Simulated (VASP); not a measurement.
# HfSn2Se6 (R-3) in VASP: single point with PBE

Aim: the single point of HfSn2Se6 with PBE.

Program: VASP 6.6.1. These are calculated values, not measurements. Logs are shortened: lines on timing, memory, paths and dates and some standing lists are left out, and cuts for length are marked.

**1. The cell of the first run**

It takes space group R-3 (No. 148, trigonal). Conventional cell: a = 6.687 Å, b = 6.687 Å, c = 21.554 Å, α = 90.00°, β = 90.00°, γ = 120.00°. Hf (site symmetry -3) has 6 Se at 2.72 Å within 3.6 Å. Sn (site symmetry 3) has 6 Se at 2.74 Å within 3.6 Å. Se (site symmetry 1) has 1 Hf at 2.72 Å and 2 Sn at 2.74 Å within 3.6 Å.

**2. Single point, PBE**

INCAR reads:

```
PREC = Accurate
ENCUT = 520
EDIFF = 1E-6
ISMEAR = 0
SIGMA = 0.02
LREAL = F
LASPH = T
NELM = 80
ALGO = Normal
ISIF = 2
LWAVE = F
LCHARG = F
GGA = PE
NBANDS = 47
```

KPOINTS reads:

```
regular mesh
0
Gamma
  6 6 6
```

POSCAR reads:

```
HfSn2Se6
1.0
    3.3434347042      1.9303329284      7.1845552224
   -3.3434347042      1.9303329284      7.1845552224
    0.0000000000     -3.8606658510      7.1845552240
Hf Sn Se
1 2 6
Direct
    0.0000000000      0.0000000000      0.0000000000
    0.6666048948      0.6666048948      0.6666048948
    0.3333951052      0.3333951052      0.3333951052
    0.5958628295      0.2567474400      0.9266067806
    0.2567474400      0.9266067806      0.5958628295
    0.9266067806      0.5958628295      0.2567474400
    0.4041371705      0.7432525600      0.0733932194
    0.0733932194      0.4041371705      0.7432525600
    0.7432525600      0.0733932194      0.4041371705
```

Potentials or basis: VASP PAW PBE potentials, release 64 (Hf_pv, Sn_d, Se).

Launch:

```sh
cat potpaw_PBE.64/Hf_pv/POTCAR potpaw_PBE.64/Sn_d/POTCAR potpaw_PBE.64/Se/POTCAR > POTCAR
mpirun -np 1 vasp_std > vasp.out
```

OUTCAR:

```text
PREC = Accurate
   ENCUT = 520
   EDIFF = 1E-6
   ISMEAR = 0
   LREAL = F
   LASPH = T
   NELM = 80
   ISIF = 2
   GGA = PE

 ion  position               nearest neighbor table
   1  0.000  0.000  0.000-   6 2.72   8 2.72   5 2.72   9 2.72   4 2.72   7 2.72
   2  0.667  0.667  0.667-   9 2.74   7 2.74   8 2.74   4 2.74   6 2.74   5 2.74
   3  0.333  0.333  0.333-   5 2.74   4 2.74   6 2.74   7 2.74   8 2.74   9 2.74
   4  0.596  0.257  0.927-   1 2.72   3 2.74   2 2.74
   5  0.257  0.927  0.596-   1 2.72   3 2.74   2 2.74
   6  0.927  0.596  0.257-   1 2.72   3 2.74   2 2.74
   7  0.404  0.743  0.073-   1 2.72   2 2.74   3 2.74
   8  0.073  0.404  0.743-   1 2.72   2 2.74   3 2.74
   9  0.743  0.073  0.404-   1 2.72   2 2.74   3 2.74

  LATTYP: Found a trigonal (rhomboedric) cell.
 ALAT       =     8.1561372340
 COS(alpha) =     0.6639169277

  Lattice vectors:

 A1 = (   3.3434347042,   1.9303329284,   7.1845552224)
 A2 = (  -3.3434347042,   1.9303329284,   7.1845552224)
 A3 = (   0.0000000000,  -3.8606658510,   7.1845552240)

Analysis of symmetry for initial positions (statically):
=====================================================================
 Subroutine PRICEL returns:
 Original cell was already a primitive cell.

 Routine SETGRP: Setting up the symmetry group for a
 trigonal (rhombohedral) supercell.

 Subroutine GETGRP returns: Found  6 space group operations
 (whereof  6 operations were pure point group operations)
 out of a pool of 12 trial point group operations.

The static configuration has the point symmetry S_6 .

Analysis of symmetry for dynamics (positions and initial velocities):
=====================================================================
 Subroutine PRICEL returns:
 Original cell was already a primitive cell.

 Routine SETGRP: Setting up the symmetry group for a
 trigonal (rhombohedral) supercell.

 Subroutine GETGRP returns: Found  6 space group operations
 (whereof  6 operations were pure point group operations)
 out of a pool of 12 trial point group operations.

The dynamic configuration has the point symmetry S_6 .

 Subroutine INISYM returns: Found  6 space group operations
 (whereof  6 operations are pure point group operations),
 and found     1 'primitive' translations

----------------------------------------------------------------------------------------

                                     Primitive cell

  volume of cell :     278.2122

  direct lattice vectors                    reciprocal lattice vectors
     3.343434704  1.930332928  7.184555222     0.149546812  0.086340892  0.046395820
    -3.343434704  1.930332928  7.184555222    -0.149546812  0.086340892  0.046395820
     0.000000000 -3.860665851  7.184555224     0.000000000 -0.172681784  0.046395820

  length of vectors
     8.156137234  8.156137234  8.156137234     0.178805958  0.178805958  0.178805958

  position of ions in fractional coordinates (direct lattice)
     0.000000000  0.000000000  0.000000000
     0.666604895  0.666604895  0.666604895
     0.333395105  0.333395105  0.333395105
     0.595862829  0.256747440  0.926606781
     0.256747440  0.926606781  0.595862829
     0.926606781  0.595862829  0.256747440
     0.404137171  0.743252560  0.073393219
     0.073393219  0.404137171  0.743252560
     0.743252560  0.073393219  0.404137171

  ion indices of the primitive-cell ions
   primitive index   ion index
                 1           1
                 2           2
                 3           3
                 4           4
                 5           5
                 6           6
                 7           7
                 8           8
                 9           9

----------------------------------------------------------------------------------------

 KPOINTS: regular mesh

Automatic generation of k-mesh.
 Grid dimensions read from file:
 generate k-points for:    6    6    6

 Generating k-lattice:

  Cartesian coordinates                     Fractional coordinates (reciprocal lattice)
     0.024924469  0.014390149  0.007732637     0.166666667  0.000000000  0.000000000
    -0.024924469  0.014390149  0.007732637     0.000000000  0.166666667  0.000000000
     0.000000000 -0.028780297  0.007732637     0.000000000  0.000000000  0.166666667

  Length of vectors
     0.029800993  0.029800993  0.029800993

  Shift w.r.t. Gamma in fractional coordinates (k-lattice)
     0.000000000  0.000000000  0.000000000

 Subroutine IBZKPT returns following result:
 ===========================================

 Found     40 irreducible k-points:

 Following reciprocal coordinates:
            Coordinates               Weight
  0.000000  0.000000  0.000000      1.000000
  0.166667 -0.000000 -0.000000      6.000000
  0.333333 -0.000000 -0.000000      6.000000
  0.500000 -0.000000  0.000000      3.000000
  0.166667  0.166667 -0.000000      6.000000
  0.333333  0.166667  0.000000      6.000000
[... 16 lines left out ...]
  0.333333  0.333333  0.166667      6.000000
  0.500000  0.333333  0.166667      6.000000
 [... further k-points ...]
   k-points           NKPTS =     40   k-points in BZ     NKDIM =     40   number of bands    NBANDS=     47
   number of dos      NEDOS =    301   number of ions     NIONS =      9
   total plane-waves  NPLWV = 262144
   dimension x,y,z NGX =    64 NGY =   64 NGZ =   64
   dimension x,y,z NGXF=   128 NGYF=  128 NGZF=  128
   ions per type =               1   2   6
   NGX,Y,Z   is equivalent  to a cutoff of  13.05, 13.05, 13.05 a.u.
   NGXF,Y,Z  is equivalent  to a cutoff of  26.09, 26.09, 26.09 a.u.
 SYSTEM =  unknown system
   PREC   = accura    normal or accurate (medium, high low for compatibility)
   ISTART =      0    job   : 0-new  1-cont  2-samecut
   ICHARG =      2    charge: 1-file 2-atom 10-const
   ISPIN  =      1    spin polarized calculation?
   LNONCOLLINEAR =      F non collinear calculations
   LSORBIT =      F    spin-orbit coupling
   LASPH  =      T    aspherical Exc in radial PAW
   ENCUT  =  520.0 eV  38.22 Ry    6.18 a.u.  15.17 15.17 15.17*2*pi/ulx,y,z
   NELM   =     80;   NELMIN=  2; NELMDL= -5     # of ELM steps
   EDIFF  = 0.1E-05   stopping-criterion for ELM
   LREAL  =      F    real-space projection
   EDIFFG = 0.1E-04   stopping-criterion for IOM
   NSW    =      0    number of steps for IOM
   IBRION =     -1    ionic relax: 0-MD 1-quasi-New 2-CG
   NFREE  =      0    steps in history (QN), initial steepest desc. (CG)
   ISIF   =      2    stress and relaxation
   ISYM   =      2    0-nonsym 1-usesym 2-fastsym
   POTIM  = 0.5000    time-step for ionic-motion
   TEBEG  =    0.0;   TEEND  =   0.0 temperature during run
   PSTRESS=    0.0 pullay stress
   NELECT =      74.0000    total number of electrons
   NUPDOWN=      -1.0000    fix difference up-down
   EMIN   =  10.00;   EMAX   =-10.00  energy-range for DOS
   EFERMI =   0.00;   METHOD = LEGACY
   ISMEAR =     0;   SIGMA  =   0.02  broadening in eV -4-tet -1-fermi 0-gaus
   EFERMI_NEDOS =   21; number of points for ismear=-14 and -15
   IALGO  =     38    algorithm
   IMIX   =      4    mixing-type and parameters
     AMIX     =   0.40;   BMIX     =  1.00
     AMIX_MAG =   1.60;   BMIX_MAG =  1.00
  volume/ion in A,a.u.               =      30.91       208.61
  Fermi-wavevector in a.u.,A,eV,Ry     =   1.052834  1.989568 15.081513  1.108460
  Thomas-Fermi vector in A             =   2.187932
   LORBIT       =      0    0 simple, 1 ext, 2 COOP (PROOUT), +10 PAW based schemes
   GGA     = PE    functional components
   LHFCALC =     F    Hartree Fock is set to
   AEXX    =    0.0000 exact exchange contribution
   IVDW    =     0    specifies the selected vdW correction
   LEPSILON=     F    determine dielectric tensor
   LRPA    =     F    only Hartree local field effects (RPA)
 non-spin polarized calculation
 Gauss-broadening in eV      SIGMA  =   0.02
  energy-cutoff  :      520.00
  volume of cell :      278.21
 maximum number of plane-waves:      7544
 NGX is ok and might be reduce to    64

 number of electron      74.0000001 magnetization

 Free energy of the ion-electron system (eV)
  ---------------------------------------------------
  ext. energy  EPLUGINS =         0.00000000
  ---------------------------------------------------
  free energy    TOTEN  =       -44.16731188 eV

  energy without entropy =      -44.16731188  energy(sigma->0) =      -44.16731188

 E-fermi :   2.0793     XC(G=0):  -8.4369

 val. band max:        1.8854024443   @ k =   0.0000   0.0000   0.0000
 cond. band min:       2.2302071929   @ k =   0.5000   0.5000   0.0000
 fundamental gap:      0.3448047486
 Fermi energy:         2.0793401706

 k-point     1 :       0.0000    0.0000    0.0000
  band No.  band energies     occupation
      1     -29.1347      2.00000
      2     -29.1347      2.00000
      3     -29.0873      2.00000
      4     -19.2899      2.00000
      5     -19.2899      2.00000
      6     -19.2802      2.00000
[... 39 lines left out ...]
     46       6.7296      0.00000
     47       6.7296      0.00000

 k-point     2 :       0.1667   -0.0000   -0.0000
  band No.  band energies     occupation
      1     -29.1347      2.00000
      2     -29.1347      2.00000
      3     -29.0873      2.00000
      4     -19.2946      2.00000
      5     -19.2931      2.00000
      6     -19.2769      2.00000
[... 39 lines left out ...]
     46       6.9007      0.00000
     47       7.0033      0.00000

 k-point     3 :       0.3333   -0.0000   -0.0000
  band No.  band energies     occupation
      1     -29.1348      2.00000
      2     -29.1347      2.00000
      3     -29.0873      2.00000
      4     -19.3003      2.00000
      5     -19.2971      2.00000
      6     -19.2723      2.00000
[... 1039 lines left out ...]
     46       6.9001      0.00000
     47       7.0976      0.00000

 k-point    24 :       0.5000    0.3333    0.1667
  band No.  band energies     occupation
      1     -29.1348      2.00000
      2     -29.1347      2.00000
      3     -29.0873      2.00000
      4     -19.3010      2.00000
      5     -19.2932      2.00000
      6     -19.2768      2.00000
[... 39 lines left out ...]
     46       6.9354      0.00000
     47       7.1268      0.00000

 [... further k-points ...]
[... 5 lines left out ...]
  --------------------------------------------------------------------------------------
  -------------------------------------------------------------------------------------
  Total       -0.1326469     -0.1326469     -0.0845205     -0.0000001      0.0000000      0.0000000
  in kB       -0.7638911     -0.7638911     -0.4867391     -0.0000004      0.0000000      0.0000000
  external PRESSURE =      -0.6715071 kB  Pullay stress =       0.0000000 kB

 VOLUME and BASIS-vectors are now :
 -----------------------------------------------------------------------------
  energy-cutoff  :      520.00
  volume of cell :      278.21
      direct lattice vectors                 reciprocal lattice vectors
     3.343434704  1.930332928  7.184555222     0.149546812  0.086340892  0.046395820
    -3.343434704  1.930332928  7.184555222    -0.149546812  0.086340892  0.046395820
     0.000000000 -3.860665851  7.184555224     0.000000000 -0.172681784  0.046395820

 POSITION                                       TOTAL-FORCE (eV/Angst)
 -----------------------------------------------------------------------------------
      0.00000      0.00000      0.00000        -0.000000     -0.000000      0.000000
      0.00000      0.00000     14.36778        -0.000000      0.000000      0.000168
      0.00000      0.00000      7.18589        -0.000000     -0.000000     -0.000168
      1.13381     -1.93150     12.78288         0.027108      0.000017      0.007365
     -2.23963     -0.01616     12.78288        -0.013540     -0.023485      0.007365
      1.10582      1.94766     12.78288        -0.013568      0.023468      0.007365
     -1.13381      1.93150      8.77078        -0.027108     -0.000017     -0.007365
     -1.10582     -1.94766      8.77078         0.013568     -0.023468     -0.007365
      2.23963      0.01616      8.77078         0.013540      0.023485     -0.007365
 -----------------------------------------------------------------------------------
    total drift:                                0.000000      0.000000     -0.000000

  FREE ENERGIE OF THE ION-ELECTRON SYSTEM (eV)
  ---------------------------------------------------
  free  energy   TOTEN  =       -44.1673118785 eV

  energy  without entropy=      -44.1673118785  energy(sigma->0) =      -44.16731188
```

Run time: 16 min. Hardware: 1 thread of Intel Xeon 8481C, shared host; peak memory 0.88 GiB.

Results:

| Quantity | Value |
| --- | --- |
| Free energy | -44.1673 eV |
| Pressure | -0.1 GPa |
| Largest force | 0.028 eV/Å |
| Band gap on the k mesh | 0.34 eV (least direct gap 0.55 eV) |

Forces on the atoms (eV/Å):
```
Hf   0.000  0.000  0.000
Sn   0.000  0.000  0.000
Sn   0.000  0.000  0.000
Se   0.027  0.000  0.007
Se  -0.014 -0.023  0.007
Se  -0.014  0.023  0.007
Se  -0.027  0.000 -0.007
Se   0.014 -0.023 -0.007
Se   0.014  0.023 -0.007
```

Levels at points of the mesh, in eV from the valence-band top:
| k point | band 35 | band 36 | band 37 | band 38 | band 39 | band 40 |
| --- | --- | --- | --- | --- | --- | --- |
| (0.00, 0.00, 0.00) | -0.30 | 0.00 | 0.00 | 0.66 | 1.97 | 2.76 |
| (0.50, 0.00, 0.00) | -0.51 | -0.32 | -0.17 | 0.38 | 2.23 | 2.52 |
| (0.50, 0.50, 0.00) | -0.57 | -0.32 | -0.29 | 0.34 | 2.24 | 2.52 |
| (0.50, 0.50, 0.50) | -0.41 | -0.01 | -0.01 | 0.75 | 1.82 | 2.78 |

Caveat: semilocal functionals underestimate gaps, and a narrow one can read as zero; spin-orbit coupling is left out, which moves the levels of the heavy elements.
